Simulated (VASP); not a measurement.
A run of VASP 6.6.1:

Contents of INCAR:

```
SYSTEM = AlP
  ALGO = Normal
  EDIFF = 1E-6
  ENCUT = 500
  GGA = PE
  GGA_COMPAT = .FALSE.
  ISIF = 2
  ISMEAR = 0
  LASPH = .TRUE.
  LCHARG = .FALSE.
  LREAL = .FALSE.
  LWAVE = .FALSE.
  NBANDS = 16
  NELM = 120
  PREC = Accurate
  SIGMA = 0.1
```

The input KPOINTS:

```
k-points
0
G
  6 4 6
  0 0 0
```

The input POSCAR:

```
AlP
1.0
    3.8811088521      0.0000000000      0.0000000000
    0.0000000000      5.4887167757      0.0000000000
    0.0000000000      0.0000000000      3.9101386072
Al P
2 2
Direct
    0.0000000000      0.0000000000      0.0000000000
    0.5000000000      0.5000000000      0.5000000000
    0.0000000000      0.2500000000      0.5000000000
    0.5000000000      0.7500000000      0.0000000000
```

Potentials or basis: VASP PAW PBE potentials, release 64 (Al, P).

Launch:

```console
$ cat potpaw_PBE.64/Al/POTCAR potpaw_PBE.64/P/POTCAR > POTCAR
$ mpirun -np 1 vasp_std > vasp.out
```

Hardware: 1 thread of Intel Xeon 8259CL (shared host).

Question: Estimate the wall time of this run.

Answer: Wall time 74 s on 1 thread of Intel Xeon 8259CL, on a shared host, peak memory 0.2 GiB. Counts: scf iterations 13, k points 48.
